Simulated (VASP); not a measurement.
# Al3Si2I (I-4m2) in VASP: relaxation of cell and atoms with PBE

Aim: the relaxation of cell and atoms of Al3Si2I with PBE.

Everything below comes from runs of VASP 6.6.1. Logs are shortened: lines on timing, memory, paths and dates and some standing lists are left out, and cuts for length are marked.

**1. The cell of the first run**

Symmetry: I-4m2, No. 119, tetragonal system. The conventional cell has a = 5.702 Å, b = 5.702 Å, c = 9.081 Å, α = 90.00°, β = 90.00°, γ = 90.00°. Within 3.9 Å of Al (site symmetry -4m2) lie 4 Si at 2.95 Å and 4 Al at 3.19 Å and 4 I at 3.64 Å. Al (site symmetry 2mm) has 1 Al at 1.68 Å and 1 Si at 2.19 Å within 2.2 Å. Si (site symmetry 2mm) has 1 I at 1.51 Å within 2.0 Å. I (site symmetry -4m2) has 2 Si at 1.51 Å within 2.0 Å.

The cell was generated, and may not be a known phase.

**2. Relaxation of cell and atoms, PBE**

INCAR reads:

```
ALGO = Normal ; EDIFF = 1E-7
EDIFFG = -0.08 ; ENCUT = 500
GGA = PE ; GGA_COMPAT = False
IBRION = 2 ; ISIF = 3
ISMEAR = 0 ; LASPH = True
LCHARG = False ; LREAL = False
LWAVE = False ; NELM = 120
NELMIN = 4 ; NSW = 36
PREC = Accurate ; SIGMA = 0.15
```

KPOINTS reads:

```
k-points
0
Gamma
  3 3 3
```

POSCAR reads:

```
Al3Si2I
1.0
   -2.8507552000      2.8507552000      4.5403666600
    2.8507552000     -2.8507552000      4.5403666600
    2.8507552000      2.8507552000     -4.5403666600
Al Si I
3 2 1
Direct
    0.7500000000      0.2500000000      0.5000000000
    0.9076484900      0.9076484900      0.0000000000
    0.0923515100      0.0923515100      0.0000000000
    0.3339711300      0.3339711300      0.0000000000
    0.6660288700      0.6660288700      0.0000000000
    0.5000000000      0.5000000000      0.0000000000
```

Potentials or basis: VASP PAW PBE potentials, release 64 (Al, Si, I).

Command:

```
$ cat potpaw_PBE.64/Al/POTCAR potpaw_PBE.64/Si/POTCAR potpaw_PBE.64/I/POTCAR > POTCAR
$ mpirun -np 1 vasp_std > vasp.out
```

OUTCAR:

```text
EDIFF = 1E-7
   EDIFFG = -0.08
   ENCUT = 500
   GGA = PE
   IBRION = 2
   ISIF = 3
   ISMEAR = 0
   LASPH = True
   LREAL = False
   NELM = 120
   NELMIN = 4
   NSW = 36
   PREC = Accurate

 ion  position               nearest neighbor table
   1  0.750  0.250  0.500-   4 2.95   5 2.95   4 2.95   5 2.95   2 3.19   3 3.19   2 3.19   3 3.19

   2  0.908  0.908  0.000-   3 1.68   5 2.19   1 3.19   1 3.19
   3  0.092  0.092  0.000-   2 1.68   4 2.19   1 3.19   1 3.19
   4  0.334  0.334  0.000-   6 1.51   3 2.19   1 2.95   1 2.95   5 3.02
   5  0.666  0.666  0.000-   6 1.51   2 2.19   1 2.95   1 2.95   4 3.02
   6  0.500  0.500  0.000-   4 1.51   5 1.51

 -----------------------------------------------------------------------------
|                                                                             |
|           W    W    AA    RRRRR   N    N  II  N    N   GGGG   !!!           |
|           W    W   A  A   R    R  NN   N  II  NN   N  G    G  !!!           |
|           W    W  A    A  R    R  N N  N  II  N N  N  G       !!!           |
|           W WW W  AAAAAA  RRRRR   N  N N  II  N  N N  G  GGG   !            |
|           WW  WW  A    A  R   R   N   NN  II  N   NN  G    G                |
|           W    W  A    A  R    R  N    N  II  N    N   GGGG   !!!           |
|                                                                             |
|     The distance between some ions is very small. Please check the          |
|     nearest-neighbor list in the OUTCAR file.                               |
|     I HOPE YOU KNOW WHAT YOU ARE DOING!                                     |
|                                                                             |
 -----------------------------------------------------------------------------

  LATTYP: Found a body centered tetragonal cell.
 ALAT       =     5.7015104000
 C/A-ratio  =     1.5926890741

  Lattice vectors:

 A1 = (  -2.8507552000,   2.8507552000,   4.5403666600)
 A2 = (   2.8507552000,  -2.8507552000,   4.5403666600)
 A3 = (   2.8507552000,   2.8507552000,  -4.5403666600)

Analysis of symmetry for initial positions (statically):
=====================================================================
 Subroutine PRICEL returns:
 Original cell was already a primitive cell.

 Routine SETGRP: Setting up the symmetry group for a
 body centered tetragonal supercell.

 Subroutine GETGRP returns: Found  8 space group operations
 (whereof  8 operations were pure point group operations)
 out of a pool of 16 trial point group operations.

The static configuration has the point symmetry D_2d.

Analysis of symmetry for dynamics (positions and initial velocities):
=====================================================================
 Subroutine PRICEL returns:
 Original cell was already a primitive cell.

 Routine SETGRP: Setting up the symmetry group for a
 body centered tetragonal supercell.

 Subroutine GETGRP returns: Found  8 space group operations
 (whereof  8 operations were pure point group operations)
 out of a pool of 16 trial point group operations.

The dynamic configuration has the point symmetry D_2d.

 Subroutine INISYM returns: Found  8 space group operations
 (whereof  8 operations are pure point group operations),
 and found     1 'primitive' translations

----------------------------------------------------------------------------------------

                                     Primitive cell

  volume of cell :     147.5947

  direct lattice vectors                    reciprocal lattice vectors
    -2.850755200  2.850755200  4.540366660     0.000000000  0.175392121  0.110123265
     2.850755200 -2.850755200  4.540366660     0.175392121  0.000000000  0.110123265
     2.850755200  2.850755200 -4.540366660     0.175392121  0.175392121  0.000000000

  length of vectors
     6.071946955  6.071946955  6.071946955     0.207097874  0.207097874  0.248041916

  position of ions in fractional coordinates (direct lattice)
     0.750000000  0.250000000  0.500000000
     0.907648490  0.907648490  0.000000000
     0.092351510  0.092351510  0.000000000
     0.333971130  0.333971130  0.000000000
     0.666028870  0.666028870  0.000000000
     0.500000000  0.500000000  0.000000000

  ion indices of the primitive-cell ions
[... 53 lines left out ...]
   ICHARG =      2    charge: 1-file 2-atom 10-const
   ISPIN  =      1    spin polarized calculation?
   LNONCOLLINEAR =      F non collinear calculations
   LSORBIT =      F    spin-orbit coupling
   LASPH  =      T    aspherical Exc in radial PAW
   ENCUT  =  500.0 eV  36.75 Ry    6.06 a.u.  11.07 11.07 11.07*2*pi/ulx,y,z
   NELM   =    120;   NELMIN=  4; NELMDL= -5     # of ELM steps
   EDIFF  = 0.1E-06   stopping-criterion for ELM
   LREAL  =      F    real-space projection
   EDIFFG = -.8E-01   stopping-criterion for IOM
   NSW    =     36    number of steps for IOM
   IBRION =      2    ionic relax: 0-MD 1-quasi-New 2-CG
   NFREE  =      1    steps in history (QN), initial steepest desc. (CG)
   ISIF   =      3    stress and relaxation
   ISYM   =      2    0-nonsym 1-usesym 2-fastsym
   POTIM  = 0.5000    time-step for ionic-motion
   TEBEG  =    0.0;   TEEND  =   0.0 temperature during run
   PSTRESS=    0.0 pullay stress
   NELECT =      24.0000    total number of electrons
   NUPDOWN=      -1.0000    fix difference up-down
   EMIN   =  10.00;   EMAX   =-10.00  energy-range for DOS
   EFERMI =   0.00;   METHOD = LEGACY
   ISMEAR =     0;   SIGMA  =   0.15  broadening in eV -4-tet -1-fermi 0-gaus
   EFERMI_NEDOS =   21; number of points for ismear=-14 and -15
   IALGO  =     38    algorithm
   IMIX   =      4    mixing-type and parameters
     AMIX     =   0.40;   BMIX     =  1.00
     AMIX_MAG =   1.60;   BMIX_MAG =  1.00
  volume/ion in A,a.u.               =      24.60       166.00
  Fermi-wavevector in a.u.,A,eV,Ry     =   0.893556  1.688576 10.863461  0.798442
  Thomas-Fermi vector in A             =   2.015648
   LORBIT       =      0    0 simple, 1 ext, 2 COOP (PROOUT), +10 PAW based schemes
   GGA     = PE    functional components
   LHFCALC =     F    Hartree Fock is set to
   AEXX    =    0.0000 exact exchange contribution
   IVDW    =     0    specifies the selected vdW correction
   LEPSILON=     F    determine dielectric tensor
   LRPA    =     F    only Hartree local field effects (RPA)
 conjugate gradient relaxation of ions
 non-spin polarized calculation
 Gauss-broadening in eV      SIGMA  =   0.15
  energy-cutoff  :      500.00
  volume of cell :      147.59
 maximum number of plane-waves:      3769
 NGX is ok and might be reduce to    48

--------------------------------------- Ionic step        1  -------------------------------------------

 number of electron      24.0000001 magnetization

 Free energy of the ion-electron system (eV)
  ---------------------------------------------------
  ext. energy  EPLUGINS =         0.00000000
  ---------------------------------------------------
  free energy    TOTEN  =        31.73983346 eV

  energy without entropy =       31.76912876  energy(sigma->0) =       31.75448111

 E-fermi :   5.6627     XC(G=0):  -8.5490

 val. band max:        5.2962247803   @ k =   0.3333   0.3333   0.0000
 cond. band min:       5.6885351041   @ k =  -0.3333   0.3333   0.0000
 fundamental gap:      0.3923103238
 Fermi energy:         5.6626749669
[... 165 lines left out ...]
 VOLUME and BASIS-vectors are now :
 -----------------------------------------------------------------------------
  energy-cutoff  :      500.00
  volume of cell :      490.38
      direct lattice vectors                 reciprocal lattice vectors
    -2.815376676  2.815376676 15.466825933     0.000000000  0.177596129  0.032327253
     2.815376676 -2.815376676 15.466825933     0.177596129  0.000000000  0.032327253
     2.815376676  2.815376676-15.466825933     0.177596129  0.177596129  0.000000000

 POSITION                                       TOTAL-FORCE (eV/Angst)
 -----------------------------------------------------------------------------------
     -0.00000      2.81538      7.73341         0.000000     -0.000000     -0.000000
      2.81538      2.81538      9.56886         0.000000     -0.000000      0.200215
      0.00000      0.00000      5.89797         0.000000     -0.000000     -0.200215
      0.00000      0.00000     27.64676        -0.000000      0.000000     -0.779955
      2.81538      2.81538    -12.17993        -0.000000      0.000000      0.779955
      0.00000      0.00000     15.46683         0.000000     -0.000000     -0.000000
 -----------------------------------------------------------------------------------
    total drift:                                0.000001     -0.000001     -0.000000
[... 21 lines left out ...]
 VOLUME and BASIS-vectors are now :
 -----------------------------------------------------------------------------
  energy-cutoff  :      500.00
  volume of cell :      479.91
      direct lattice vectors                 reciprocal lattice vectors
    -2.816485111  2.816485111 15.124492095     0.000000000  0.177526236  0.033058961
     2.816485111 -2.816485111 15.124492095     0.177526236  0.000000000  0.033058961
     2.816485111  2.816485111-15.124492095     0.177526236  0.177526236  0.000000000

 POSITION                                       TOTAL-FORCE (eV/Angst)
 -----------------------------------------------------------------------------------
     -0.00000      2.81649      7.56225        -0.000000      0.000000     -0.000000
      0.00000      0.00000     24.50891         0.000000     -0.000000      0.199224
      0.00000      0.00000      5.74007         0.000000     -0.000000     -0.199224
      0.00000      0.00000     27.15732         0.000000      0.000000     -0.733043
      0.00000      0.00000      3.09167        -0.000000      0.000000      0.733043
      0.00000      0.00000     15.12449        -0.000000      0.000000     -0.000000
 -----------------------------------------------------------------------------------
    total drift:                                0.000002     -0.000002      0.000000
[... 113 lines left out ...]
      3      -6.9564      2.00000
      4      -5.2072      2.00000
      5      -4.1890      2.00000
      6      -1.8639      2.00000
[... 8 lines left out ...]
     15       0.8417      0.00000
     16       0.8417      0.00000

[... ionic steps 4 to 17 ...]

--------------------------------------- Ionic step       18  -------------------------------------------

 number of electron      23.9999997 magnetization

------------------------ aborting loop because EDIFF is reached ----------------------------------------
[... 75 lines left out ...]
--------------------------------------- Ionic step       20  -------------------------------------------

 number of electron      23.9999998 magnetization

 Free energy of the ion-electron system (eV)
  ---------------------------------------------------
  ext. energy  EPLUGINS =         0.00000000
  ---------------------------------------------------
  free energy    TOTEN  =       -18.34147905 eV

  energy without entropy =      -18.29116131  energy(sigma->0) =      -18.31632018

 E-fermi :   2.7468     XC(G=0):  -7.8360

 val. band max:        2.7334273246   @ k =   0.3333   0.0000   0.0000
 cond. band min:       2.9168001974   @ k =  -0.3333   0.3333   0.3333
 fundamental gap:      0.1833728728
 Fermi energy:         2.7468027743
[... 145 lines left out ...]
  FREE ENERGIE OF THE ION-ELECTRON SYSTEM (eV)
  ---------------------------------------------------
  free  energy   TOTEN  =       -18.3414790526 eV

  energy  without entropy=      -18.2911613087  energy(sigma->0) =      -18.31632018

 reached required accuracy - stopping structural energy minimisation
```

It took 12 min on 1 thread of Intel Xeon 8481C, shared host; peak memory 0.34 GiB.

Results:

| Quantity | Value |
| --- | --- |
| Free energy | -18.3415 eV |
| Relaxed volume | 32.07 Å³/atom |
| Relaxed cell | a = 9.878 Å, b = 9.878 Å, c = 9.878 Å, α = 153.44°, β = 153.44°, γ = 37.91° |
| Space group after relaxing (to 0.1 Å) | I-4m2 (No. 119) |
| Pressure after relaxing | 0.0 GPa |
| Largest force after relaxing | 0.033 eV/Å |
| Band gap on the k mesh | zero (bands 12 and 13 overlap by 1.15 eV) |

Forces in eV/Å, atoms in the order of the input:
```
Al   0.000  0.000  0.000
Al   0.000  0.000  0.033
Al   0.000  0.000 -0.033
Si   0.000  0.000  0.016
Si   0.000  0.000 -0.016
I    0.000  0.000  0.000
```

Final structure:
```cif
data_structure
_symmetry_space_group_name_H-M 'P 1'
_symmetry_Int_Tables_number 1
_cell_length_a 9.8784
_cell_length_b 9.8784
_cell_length_c 9.8784
_cell_angle_alpha 153.442
_cell_angle_beta 153.442
_cell_angle_gamma 37.911
_cell_volume 192.40
loop_
_atom_site_label
_atom_site_type_symbol
_atom_site_fract_x
_atom_site_fract_y
_atom_site_fract_z
_atom_site_occupancy
Al1 Al 0.75000 0.25000 0.50000 1
Al2 Al 0.81031 0.81031 0.00000 1
Al3 Al 0.18969 0.18969 0.00000 1
Si1 Si 0.94080 0.94080 0.00000 1
Si2 Si 0.05920 0.05920 0.00000 1
I1 I 0.50000 0.50000 0.00000 1
```

Levels at points of the mesh, in eV from the Fermi level:
```csv
k point,band 10,band 11,band 12,band 13,band 14,band 15
"(0.00, 0.00, 0.00)",-0.59,-0.59,1.13,1.13,1.70,1.89
```

Caveat: the k points lie up to 0.47 Å⁻¹ apart in the final cell, too coarse for converged energies and pressures of a metal; the volume moved by over 15 % at a fixed basis, so the end points are rough; spin-orbit coupling is left out, which moves the levels of the heavy elements; the relaxation stopped at a loose force limit of 0.08 eV/Å, so its end isn't a converged minimum.

The gap in the log of VASP goes by the Fermi energy; the results here count the filled bands.